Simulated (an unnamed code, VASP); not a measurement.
# One calculation of BAs, two programs

File POSCAR:

```
BAs
1.0
    2.3919171969     -2.3919171969      0.0000000000
    2.3919171969      0.0000000000     -2.3919171969
    4.7838343938      4.7838343938      4.7838343938
B As
3 3
Direct
    1.0000000000      0.0000000000      0.0000000000
    0.3333333333      0.3333333333      0.6666666667
    0.6666666667      0.6666666667      0.3333333333
    0.6666666667      0.6666666667      0.0833333333
    1.0000000000      1.0000000000      0.7500000000
    0.3333333333      0.3333333333      0.4166666667
```

INCAR.step1

```
SYSTEM = BAs
ALGO = Normal
EDIFF = 1E-5
ENCUT = 550
GGA = PE
GGA_COMPAT = .False.
ISMEAR = 0
LASPH = .True.
LCHARG = .False.
LREAL = .False.
LWAVE = .True.
NBANDS = 21
NELM = 120
PREC = Accurate
SIGMA = 0.05
```

The input INCAR.step2:

```
SYSTEM = BAs
ALGO = Normal
EDIFF = 1E-6
ENCUT = 550
GGA_COMPAT = .False.
ISIF = 2
ISMEAR = 0
ISTART = 1
LASPH = .True.
LCHARG = .False.
LMIXTAU = .True.
LREAL = .False.
LWAVE = .False.
METAGGA = R2SCAN
NBANDS = 21
NELM = 120
PREC = Accurate
SIGMA = 0.05
```

The input KPOINTS:

```
k-points
0
Gamma
  9 9 4
  0 0 0
```

Input for the unnamed code:

```yaml
crystal:
  lattice:
    - [2.3919171958, -2.3919171958, 0.0]
    - [2.3919171958, 0.0, -2.3919171958]
    - [4.7838343915, 4.7838343915, 4.7838343915]
  atoms:
    - { symbol: B, position: [1.0, 0.0, 0.0] }
    - { symbol: B, position: [0.3333333333, 0.3333333333, 0.6666666667] }
    - { symbol: B, position: [0.6666666667, 0.6666666667, 0.3333333333] }
    - { symbol: As, position: [0.6666666667, 0.6666666667, 0.0833333333] }
    - { symbol: As, position: [1.0, 1.0, 0.75] }
    - { symbol: As, position: [0.3333333333, 0.3333333333, 0.4166666667] }
basis:
  ecutwfc: 500
kpoints:
  mp_grid: { grid: [9, 9, 4] }
hamiltonian:
  xc: r2scan
scf:
  occupations: { method: gaussian, width: 0.05 }
output:
  forces: true
  stress: true
  eigenvalues: true
```

Alike in both runs: task single point; functional r2SCAN; k mesh 9 × 9 × 4; occupations gaussian, width 0.05 eV; no spin polarisation.

|  | VASP | unnamed code |
| --- | --- | --- |
| version | VASP 6.6.1 | unnamed code |
| potentials or method | VASP PAW PBE potentials, release 64 (B, As), cutoff 550 eV | scalar-relativistic, plane waves, PAW |
| valence electrons in the cell | 24 | 54 |

The unnamed code gave:

| Quantity | Value |
| --- | --- |
| gap on the k mesh at the Fermi level (eV) | 1.48 |
| least direct gap on the mesh (eV) | 2.97 |
| pressure (GPa) | 0.0 |

Question: What did VASP give for the same quantities?

Answer: gap on the k mesh at the Fermi level (eV): 1.48; least direct gap on the mesh (eV): 2.97; pressure (GPa): 0.2.

VASP's potentials were made for PBE, not for r2SCAN. With one functional, cell and mesh, what is left measures potentials, basis and numerics. VASP's potentials hold 24 valence electrons a cell and the unnamed code's 54, so a difference there can come from the potentials and not from the codes.

Cost of the runs:

- unnamed code: 13 s of wall time on 2 threads of an Arm Neoverse V1, started by `dft run input.yaml --threads 2 --pin off --max-ram 5120MiB --backend cpu --events-out ev --progress --plain --runs-dir out`.

Each run was timed once on a host shared with other jobs, which can slow it. A time includes anything else that the run computed. The unnamed code was a development build.
